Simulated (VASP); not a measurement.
# NbIr in VASP: single point with PBE

Aim: the single point of NbIr with PBE.

Program: VASP 6.6.1. These are calculated values, not measurements. Logs are shortened: lines on timing, memory, paths and dates and some standing lists are left out, and cuts for length are marked.

## (1) The cell of the first run

The cell holds a slab with vacuum, 6 atoms: a = 2.848 Å, b = 2.848 Å, c = 24.657 Å, α = 90.00°, β = 90.00°, γ = 90.00°.

## (2) Single point, PBE

The input, INCAR:

```
PREC = Accurate ; ENCUT = 400
EDIFF = 1E-6 ; ISMEAR = -1
SIGMA = 0.05 ; LREAL = F
LASPH = T ; NELM = 120
ALGO = Normal ; ISIF = 2
LWAVE = F ; LCHARG = F
LDIPOL = T ; IDIPOL = 3
DIPOL = 0.5 0.5 0.500 ; GGA = PE
NBANDS = 42 ; GGA_COMPAT = F
NELMDL = -8
```

The input, KPOINTS:

```
Automatic mesh
0
Gamma
  9 9 1
```

The input, POSCAR:

```
NbIr
1.0
    2.8480000000      0.0000000000      0.0000000000
    0.0000000000      2.8480000000      0.0000000000
    0.0000000000      0.0000000000     24.6575000000
Nb Ir
3 3
Direct
    0.5000000000      0.5000000000      0.3041670891
    0.5000000000      0.5000000000      0.4608334178
    0.5000000000      0.5000000000      0.6174997465
    0.0000000000      0.0000000000      0.3825002535
    0.0000000000      0.0000000000      0.5391665822
    0.0000000000      0.0000000000      0.6958329109
```

Potentials or basis: VASP PAW PBE potentials, release 64 (Nb_sv, Ir).

Launch:

```sh
cat potpaw_PBE.64/Nb_sv/POTCAR potpaw_PBE.64/Ir/POTCAR > POTCAR
mpirun -np 1 vasp_std > vasp.out
```

OUTCAR:

```text
PREC = Accurate
   ENCUT = 400
   EDIFF = 1E-6
   ISMEAR = -1
   LREAL = F
   LASPH = T
   NELM = 120
   ISIF = 2
   GGA = PE
   NELMDL = -8

 ion  position               nearest neighbor table
   1  0.500  0.500  0.304-   4 2.79   4 2.79   4 2.79   4 2.79
   2  0.500  0.500  0.461-   4 2.79   4 2.79   4 2.79   4 2.79   5 2.79   5 2.79   5 2.79   5 2.79

   3  0.500  0.500  0.617-   5 2.79   5 2.79   5 2.79   5 2.79   6 2.79   6 2.79   6 2.79   6 2.79

   4  0.000  0.000  0.383-   2 2.79   2 2.79   2 2.79   2 2.79   1 2.79   1 2.79   1 2.79   1 2.79

   5  0.000  0.000  0.539-   3 2.79   3 2.79   3 2.79   3 2.79   2 2.79   2 2.79   2 2.79   2 2.79

   6  0.000  0.000  0.696-   3 2.79   3 2.79   3 2.79   3 2.79

  LATTYP: Found a simple tetragonal cell.
 ALAT       =     2.8480000000
 C/A-ratio  =     8.6578300562

  Lattice vectors:

 A1 = (   2.8480000000,   0.0000000000,   0.0000000000)
 A2 = (   0.0000000000,   2.8480000000,   0.0000000000)
 A3 = (   0.0000000000,   0.0000000000,  24.6575000000)

Analysis of symmetry for initial positions (statically):
=====================================================================
 Subroutine PRICEL returns:
 Original cell was already a primitive cell.

 Routine SETGRP: Setting up the symmetry group for a
 simple tetragonal supercell.

 Subroutine GETGRP returns: Found  8 space group operations
 (whereof  8 operations were pure point group operations)
 out of a pool of 16 trial point group operations.

The static configuration has the point symmetry C_4v.

Analysis of symmetry for dynamics (positions and initial velocities):
=====================================================================
 Subroutine PRICEL returns:
 Original cell was already a primitive cell.

 Routine SETGRP: Setting up the symmetry group for a
 simple tetragonal supercell.

 Subroutine GETGRP returns: Found  8 space group operations
 (whereof  8 operations were pure point group operations)
 out of a pool of 16 trial point group operations.

The dynamic configuration has the point symmetry C_4v.

 Subroutine INISYM returns: Found  8 space group operations
 (whereof  8 operations are pure point group operations),
 and found     1 'primitive' translations

----------------------------------------------------------------------------------------

[... 97 lines left out ...]
   ISYM   =      2    0-nonsym 1-usesym 2-fastsym
   POTIM  = 0.5000    time-step for ionic-motion
   TEBEG  =    0.0;   TEEND  =   0.0 temperature during run
   PSTRESS=    0.0 pullay stress
   NELECT =      66.0000    total number of electrons
   NUPDOWN=      -1.0000    fix difference up-down
   EMIN   =  10.00;   EMAX   =-10.00  energy-range for DOS
   EFERMI =   0.00;   METHOD = LEGACY
   ISMEAR =    -1;   SIGMA  =   0.05  broadening in eV -4-tet -1-fermi 0-gaus
   EFERMI_NEDOS =   21; number of points for ismear=-14 and -15
   IALGO  =     38    algorithm
   IMIX   =      4    mixing-type and parameters
     AMIX     =   0.40;   BMIX     =  1.00
     AMIX_MAG =   1.60;   BMIX_MAG =  1.00
  volume/ion in A,a.u.               =      33.33       224.94
  Fermi-wavevector in a.u.,A,eV,Ry     =   1.131305  2.137857 17.413438  1.279852
  Thomas-Fermi vector in A             =   2.268004
   LORBIT       =      0    0 simple, 1 ext, 2 COOP (PROOUT), +10 PAW based schemes
   GGA     = PE    functional components
   LHFCALC =     F    Hartree Fock is set to
   AEXX    =    0.0000 exact exchange contribution
   IVDW    =     0    specifies the selected vdW correction
   LEPSILON=     F    determine dielectric tensor
   LRPA    =     F    only Hartree local field effects (RPA)
 non-spin polarized calculation
  energy-cutoff  :      400.00
  volume of cell :      200.00
 maximum number of plane-waves:      3701
 NGX is ok and might be reduce to    20
   NGX =  9   NGY =  9   NGZ = 81

 dipolmoment           0.000000      0.000000     -0.009399 electrons x Angstroem

 number of electron      66.0000004 magnetization

 dipolmoment           0.000000      0.000000      0.003187 electrons x Angstroem

 Free energy of the ion-electron system (eV)
  ---------------------------------------------------
  ext. energy  EPLUGINS =         0.00000000
  ---------------------------------------------------
  free energy    TOTEN  =       -57.42003368 eV

  energy without entropy =      -57.36545270  energy(sigma->0) =      -57.39274319

 E-fermi :   2.8267     XC(G=0):  -7.1587

 val. band max:        2.8237333702   @ k =   0.3333   0.1111   0.0000
 cond. band min:       2.8306126866   @ k =   0.4444   0.4444   0.0000
 fundamental gap:      0.0068793164
 Fermi energy:         2.8267384339

 k-point     1 :       0.0000    0.0000    0.0000
  band No.  band energies     occupation
      1     -52.2465      2.00000
      2     -52.1075      2.00000
      3     -51.9877      2.00000
      4     -28.4409      2.00000
      5     -28.2176      2.00000
      6     -28.1326      2.00000
[... 664 lines left out ...]
     41       6.7634      0.00000
     42       8.0264      0.00000

------------------------ aborting loop because EDIFF is reached ----------------------------------------

 vacuum level on the upper side and lower side of the slab       (xc-potential included)        -0.160        -0.241

  FORCE on cell =-STRESS in cart. coord.  units (eV):
  Direction    XX          YY          ZZ          XY          YZ          ZX
  --------------------------------------------------------------------------------------
  -------------------------------------------------------------------------------------
  Total       -2.1041210     -2.1041210     -0.7437927      0.0000000      0.0000000      0.0000000
  in kB      -16.8559133    -16.8559133     -5.9584526      0.0000000      0.0000000      0.0000000
  external PRESSURE =     -13.2234264 kB  Pullay stress =       0.0000000 kB

 VOLUME and BASIS-vectors are now :
 -----------------------------------------------------------------------------
  energy-cutoff  :      400.00
  volume of cell :      200.00
      direct lattice vectors                 reciprocal lattice vectors
     2.848000000  0.000000000  0.000000000     0.351123596  0.000000000  0.000000000
     0.000000000  2.848000000  0.000000000     0.000000000  0.351123596  0.000000000
     0.000000000  0.000000000 24.657500000     0.000000000  0.000000000  0.040555612

 POSITION                                       TOTAL-FORCE (eV/Angst)
 -----------------------------------------------------------------------------------
      1.42400      1.42400      7.50000         0.000000      0.000000      0.210264
      1.42400      1.42400     11.36300         0.000000      0.000000      0.011479
      1.42400      1.42400     15.22600        -0.000000     -0.000000      1.115672
      0.00000      0.00000      9.43150         0.000000     -0.000000     -0.557877
      0.00000      0.00000     13.29450         0.000000     -0.000000      0.133182
      0.00000      0.00000     17.15750         0.000000     -0.000000     -0.912719
 -----------------------------------------------------------------------------------
    total drift:                                0.000000      0.000000     -0.000216

  FREE ENERGIE OF THE ION-ELECTRON SYSTEM (eV)
  ---------------------------------------------------
  free  energy   TOTEN  =       -57.4200336778 eV

  energy  without entropy=      -57.3654526963  energy(sigma->0) =      -57.39274319

 vacuum level on the upper side and lower side of the slab         7.361         7.268
```

It took 4.9 min on 1 thread of Intel Xeon 8259CL, shared host; peak memory 0.29 GiB.

Results:

- Free energy: -57.4200 eV
- Largest force: 1.116 eV/Å
- Band gap on the k mesh: zero (bands 33 and 34 overlap by 2.17 eV)

Forces in eV/Å, atoms in the order of the input:
```
Nb   0.000  0.000  0.210
Nb   0.000  0.000  0.011
Nb   0.000  0.000  1.116
Ir   0.000  0.000 -0.558
Ir   0.000  0.000  0.133
Ir   0.000  0.000 -0.913
```

Levels at points of the mesh, in eV from the Fermi level:
```
           k point  band 31  band 32  band 33  band 34  band 35  band 36  band 37  band 38
(0.00, 0.00, 0.00)    -0.77    -0.52    -0.27    -0.13    -0.08     0.54     0.98     1.44
```

Caveat: spin-orbit coupling is left out, which moves the levels of the heavy elements.
